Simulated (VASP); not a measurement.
Write the native input for VASP 6.6.1 that does the following.

```yaml
Task: single point
Functional: r2SCAN
Potentials_or_basis: VASP PAW PBE potentials, release 64 (S, W_sv, Se)
Cutoff: 440 eV
k_mesh: 12 × 12 × 1
Occupations: gaussian, width 0.04 eV
Spin: no spin polarisation
Dipole_correction: yes
Further_INCAR_settings: ALGO = Normal; EDIFF = 1e-06; NBANDS = 20
```

System: WSeS, a slab with vacuum.

```
S W Se
1.0
     3.21493    0.00000    0.00000
    -1.60747    2.78421    0.00000
     0.00000    0.00000   24.72000
S W Se
1 1 1
Direct
  0.33333 0.66667 0.56626
  0.66667 0.33333 0.62846
  0.33333 0.66667 0.69746
```

One way to write it, as run:

POSCAR

```
WSeS
1.0
    3.2149311298      0.0000000000      0.0000000000
   -1.6074655649      2.7842120298      0.0000000000
    0.0000000000      0.0000000000     24.7200000000
S W Se
1 1 1
Direct
    0.3333333333      0.6666666667      0.5662558945
    0.6666666667      0.3333333333      0.6284573743
    0.3333333333      0.6666666667      0.6974575768
```

INCAR.step1

```
ALGO = Normal
DIPOL = 0.5 0.5 0.631
EDIFF = 1E-5
ENCUT = 440
GGA = PE
GGA_COMPAT = False
IDIPOL = 3
ISMEAR = 0
LASPH = True
LCHARG = False
LDIPOL = True
LREAL = False
LWAVE = True
NBANDS = 20
NELM = 120
NELMDL = -8
PREC = Accurate
SIGMA = 0.04
```

INCAR.step2

```
ALGO = Normal
DIPOL = 0.5 0.5 0.631
EDIFF = 1E-6
ENCUT = 440
GGA_COMPAT = False
IDIPOL = 3
ISIF = 2
ISMEAR = 0
ISTART = 1
LASPH = True
LCHARG = False
LDIPOL = True
LMIXTAU = True
LREAL = False
LWAVE = False
METAGGA = R2SCAN
NBANDS = 20
NELM = 120
PREC = Accurate
SIGMA = 0.04
```

KPOINTS

```
k-points
0
Gamma
  12 12 1
```

Potentials or basis: VASP PAW PBE potentials, release 64 (S, W_sv, Se).

Launch:

```console
$ cat potpaw_PBE.64/S/POTCAR potpaw_PBE.64/W_sv/POTCAR potpaw_PBE.64/Se/POTCAR > POTCAR
$ cp INCAR.step1 INCAR
$ mpirun -np 1 vasp_std > vasp.out
$ cp INCAR.step2 INCAR
$ mpirun -np 1 vasp_std > vasp.out
```

Results of the run:

```
Largest force          : 0.054 eV/Å
Band gap on the k mesh : 1.94 eV
```

Caveat: the PAW data sets were made with another functional, which shifts forces and pressure a little; spin-orbit coupling is left out, which moves the levels of the heavy elements.

Wall time 8.8 min on 1 thread of AMD EPYC 7R43 64-Core Processor (Zen 3), with other jobs on the host, peak memory 0.35 GiB.
